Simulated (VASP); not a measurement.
LiBeAl:

```
Li Be Al
1.0
     2.91990    0.00000    0.00000
    -1.45995    2.52870    0.00000
     0.00000    0.00000    6.20913
Li Be Al
1 1 1
Direct
  0.66667 0.33333 0.66590
  0.00000 0.00000 0.00000
  0.33333 0.66667 0.28929
```

| Property | Result |
| --- | --- |
| Program | VASP 6.6.1 |
| Task | relaxation of cell and atoms |
| Functional | PBE |
| Potentials or basis | VASP PAW PBE potentials, release 64 (Li_sv, Be, Al) |
| Cutoff | 600 eV |
| k mesh | 6 × 6 × 4 |
| Occupations | gaussian, width 0.1 eV |
| Spin | no spin polarisation |

At the start: pressure -3.6 GPa; volume 15.28 Å³/atom.

Question: Where does the relaxation end?

Answer: Over 7 steps the energy falls by 76.3 meV/atom and the volume is 13.71 Å³/atom (-10.3 %); space group P3m1 (No. 156, to 0.05 Å).

Step by step:
| step | energy change (eV) | largest force (eV/Å) | pressure (GPa) | volume (Å³) |
| --- | --- | --- | --- | --- |
| 1 | 0.0000 | 0.4602 | -3.57 | 45.85 |
| 2 | -0.1673 | 0.3082 | -2.30 | 43.58 |
| 3 | -0.2259 | 0.1167 | -0.23 | 41.45 |
| 4 | -0.2261 | 0.1141 | -0.42 | 41.61 |
| 5 | -0.2278 | 0.0824 | -0.08 | 41.34 |
| 6 | -0.2283 | 0.0654 | 0.29 | 41.07 |
| 7 | -0.2289 | 0.0165 | 0.10 | 41.14 |

Final structure:
```
CELL_PARAMETERS angstrom
2.72107 0.00000 0.00000
-1.36054 2.35652 0.00000
0.00000 0.00000 6.41640
ATOMIC_POSITIONS crystal
Li 0.66667 0.33333 0.66234
Be 0.00000 0.00000 0.99428
Al 0.33333 0.66667 0.29857
```

Caveat: the k points lie up to 0.44 Å⁻¹ apart in the final cell; the cutoff is under 1.25 times the usual one of these potentials, so pressure, stress and relaxed cells hold a basis-set (Pulay) error.

Run time: the PBE cell relaxation behind this (3 atoms in its input) needed 19 s of wall time on one MPI rank of Intel Xeon 6975P-C (Granite Rapids). Launch command: `mpirun -np 1 vasp_std > vasp.out`. The host was shared, so the time is rough.
